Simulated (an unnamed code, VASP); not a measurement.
**Two plane-wave programs on C8N**

File INCAR:

```
SYSTEM = C8N
PREC = Accurate ; ENCUT = 520
EDIFF = 1E-7 ; ISMEAR = 0
SIGMA = 0.05 ; LREAL = Auto
LASPH = .True. ; NELM = 80
ALGO = Normal ; ISIF = 2
LWAVE = .False. ; LCHARG = .False.
LDIPOL = .True. ; IDIPOL = 3
DIPOL = 0.5 0.5 0.314 ; GGA = PE
IVDW = 12 ; NBANDS = 52
```

The input KPOINTS:

```
regular mesh
0
Gamma
  6 6 1
  0 0 0
```

POSCAR

```
C8N
1.0
    4.9298867130      0.0000000000      0.0000000000
   -0.0081547558      4.4132984516      0.0000000000
    0.0000000000      0.0000000000     23.6150337471
C N
16 2
Direct
    0.3745684085      0.7405378974      0.1693836241
    0.8745684085      0.7405378974      0.1693836241
    0.1243974091      0.6365956441      0.1924179608
    0.6243974091      0.6365956441      0.1924179608
    0.1240513173      0.4291046681      0.2385492690
    0.6240513173      0.4291046681      0.2385492690
    0.3738803179      0.3251624149      0.2615836057
    0.8738803179      0.3251624149      0.2615836057
    0.3735338584      0.1126520408      0.3077166148
    0.8735338584      0.1126520408      0.3077166148
    0.1233638388      0.0072945126      0.3296949545
    0.6233638388      0.0072945126      0.3296949545
    0.1229920122      0.7810454900      0.3756054437
    0.6229920122      0.7810454900      0.3756054437
    0.3728273188      0.6826774530      0.3944535437
    0.8728273188      0.6826774530      0.3944535437
    0.7478273188      1.1826774530      0.5299604430
    0.7478273188      1.1826774530      0.5765409397
```

Input for the unnamed code:

```yaml
crystal:
  lattice:
    - [4.929886713, 0.0, 0.0]
    - [-0.0081547558, 4.4132984516, 0.0]
    - [0.0, 0.0, 23.6150337471]
  atoms:
    - { symbol: C, position: [0.3745684085, 0.7405378974, 0.1693836241] }
    - { symbol: C, position: [0.8745684085, 0.7405378974, 0.1693836241] }
    - { symbol: C, position: [0.1243974091, 0.6365956441, 0.1924179608] }
    - { symbol: C, position: [0.6243974091, 0.6365956441, 0.1924179608] }
    - { symbol: C, position: [0.1240513173, 0.4291046681, 0.238549269] }
    - { symbol: C, position: [0.6240513173, 0.4291046681, 0.238549269] }
    - { symbol: C, position: [0.3738803179, 0.3251624149, 0.2615836057] }
    - { symbol: C, position: [0.8738803179, 0.3251624149, 0.2615836057] }
    - { symbol: C, position: [0.3735338584, 0.1126520408, 0.3077166148] }
    - { symbol: C, position: [0.8735338584, 0.1126520408, 0.3077166148] }
    - { symbol: C, position: [0.1233638388, 0.0072945126, 0.3296949545] }
    - { symbol: C, position: [0.6233638388, 0.0072945126, 0.3296949545] }
    - { symbol: C, position: [0.1229920122, 0.78104549, 0.3756054437] }
    - { symbol: C, position: [0.6229920122, 0.78104549, 0.3756054437] }
    - { symbol: C, position: [0.3728273188, 0.682677453, 0.3944535437] }
    - { symbol: C, position: [0.8728273188, 0.682677453, 0.3944535437] }
    - { symbol: "N", position: [0.7478273188, 1.182677453, 0.529960443] }
    - { symbol: "N", position: [0.7478273188, 1.182677453, 0.5765409397] }
basis:
  ecutwfc: 420
kpoints:
  mp_grid: { grid: [6, 6, 1] }
hamiltonian:
  xc: pbe
  pseudopotentials: { kind: paw, paw: { folder: soft_1 } }
  dispersion: d3bj
scf:
  occupations: { method: gaussian, width: 0.05 }
output:
  forces: true
  eigenvalues: true
efield:
  axis: 3
  dipole_correction: true
  ramp_width: 0.04
```

Alike in both runs: task single point; functional PBE; dispersion D3(BJ); k mesh 6 × 6 × 1; occupations gaussian, width 0.05 eV; no spin polarisation.

|  | VASP | unnamed code |
| --- | --- | --- |
| version | VASP 6.6.1 | unnamed code |
| potentials or method | VASP PAW PBE potentials, release 64 (C, N) | scalar-relativistic, plane waves, PAW |
| plane-wave cutoff (eV) | 520 | 420 |
| valence electrons in the cell | 74 | 74 |

```tsv
	VASP	unnamed code	unnamed code less VASP
gap on the k mesh at the Fermi level (eV)	none	none	-
rms of the force components (eV/Å)	0.833	0.735	-0.0988
```

Atom by atom the forces differ by 0.346 eV/Å (rms over components). A gap of «none» marks a metal or a gap that the smearing closes.

Noted on VASP's run: the standard files for N, O and F lose accuracy on very short bonds.

Run times:

- unnamed code: 76 s of wall time on 1 thread of an Arm Neoverse V2, started by `dft run input.yaml --threads 1 --pin off --max-ram 3072MiB --backend cpu --events-out ev --progress --plain --runs-dir out`.

Each time is that of a single run on a host shared with other jobs, which can slow it. A time includes anything else that the run computed. The unnamed code was a development build. These times show the scale of the cost.
